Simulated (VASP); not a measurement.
A run of VASP 6.6.1:

Contents of INCAR:

```
SYSTEM = PbSe
  PREC = Accurate
  ENCUT = 500
  EDIFF = 1E-6
  ISMEAR = 0
  SIGMA = 0.02
  LREAL = .FALSE.
  LASPH = .TRUE.
  NELM = 120
  ALGO = Normal
  ISIF = 2
  LWAVE = .FALSE.
  LCHARG = .FALSE.
  GGA = PE
  NBANDS = 17
  GGA_COMPAT = .FALSE.
```

KPOINTS

```
Automatic mesh
0
G
  6 6 6
  0 0 0
```

POSCAR

```
PbSe
1.0
   -0.0153032500      3.0606500000      3.0606500000
    3.0606500000     -0.0153032500      3.0606500000
    3.0453467500      3.0453467500      0.0000000000
Pb Se
1 1
Direct
    0.0000000000      0.0000000000      0.0000000000
    0.5000000000      0.5000000000      0.5000000000
```

Potentials or basis: VASP PAW PBE potentials, release 64 (Pb_d, Se).

The run is started by

```console
$ cat potpaw_PBE.64/Pb_d/POTCAR potpaw_PBE.64/Se/POTCAR > POTCAR
$ mpirun -np 1 vasp_std > vasp.out
```

Hardware: 1 thread of Intel Xeon 8259CL (shared host).

Task: How long does it take, and how much memory?

Result: Run time: 33 s on 1 thread of Intel Xeon 8259CL (shared host), peak memory 0.2 GiB. Counts: scf iterations 12, k points 46.
